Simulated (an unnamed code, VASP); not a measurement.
# MgSe: VASP beside the unnamed code

```
CELL_PARAMETERS angstrom
0.00000 2.72550 2.72550
2.72550 0.00000 2.72550
2.72550 2.72550 0.00000
ATOMIC_POSITIONS crystal
Mg 0.00000 0.00000 0.00000
Se 0.50000 0.50000 0.50000
```

Alike in both runs: task single point; functional PBE; k mesh 6 × 6 × 6; occupations fermi-dirac, width 0.02 eV; no spin polarisation.

|  | VASP | unnamed code |
| --- | --- | --- |
| version | VASP 6.6.1 | unnamed code |
| potentials or method | VASP PAW PBE potentials, release 64 (Mg, Se), cutoff 600 eV | all-electron LAPW, scalar-relativistic |

|  | VASP | unnamed code | unnamed code less VASP |
| --- | --- | --- | --- |
| gap on the k mesh at the Fermi level (eV) | 1.80 | 1.82 | +0.018 |
| pressure (GPa) | 1.9 | 2.1 | +0.12 |

The unnamed code ran all-electron here, and VASP with PAW potentials.
